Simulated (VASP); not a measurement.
Here is a VASP 6.6.1 calculation.

File INCAR:

```
SYSTEM = MgH2
ALGO     = Normal         ! electronic algorithm
EDIFF    = 1E-6           ! SCF threshold, eV
ENCUT    = 520            ! plane-wave cutoff, eV
GGA      = PE             ! functional
ISIF     = 2              ! what is computed and relaxed
ISMEAR   = 0              ! smearing method
LASPH    = .True.         ! aspherical terms in the spheres
LCHARG   = .False.        ! write CHGCAR
LREAL    = .False.        ! projectors in reciprocal space
LWAVE    = .False.        ! write WAVECAR
NBANDS   = 13             ! bands
NELM     = 80             ! most SCF steps
PREC     = Accurate       ! precision mode
SIGMA    = 0.02           ! smearing width, eV
```

The input KPOINTS:

```
k-points
0
Gamma
  8 8 8
  0 0 0
```

The input POSCAR:

```
MgH2
1.0
   -1.9041682961      1.9041682961      4.7322955713
    1.9041682961     -1.9041682961      4.7322955713
    1.9041682961      1.9041682961     -4.7322955713
Mg H
2 4
Direct
    0.0000000000      0.0000000000      0.0000000000
    0.7500000000      0.2500000000      0.5000000000
    0.7899169545      0.7899169545      0.0000000000
    0.9600830455      0.4600830455      0.5000000000
    0.5399169545      0.0399169545      0.5000000000
    0.2100830455      0.2100830455      0.0000000000
```

Potentials or basis: VASP PAW PBE potentials, release 64 (Mg, H).

Run with:

```sh
$ cat potpaw_PBE.64/Mg/POTCAR potpaw_PBE.64/H/POTCAR > POTCAR
$ mpirun -np 1 vasp_std > vasp.out
```

(1) What does it give for the band gap on the k mesh?

(2) Estimate the pressure.

Answers

(1) 3.50 eV (least direct gap 4.76 eV).

(2) -0.2 GPa.

Timing: the PBE single point behind this (6 atoms in its input) took 60 s of wall time on one MPI rank of Intel Xeon (Emerald Rapids). The host was shared with other jobs, which can slow a run.
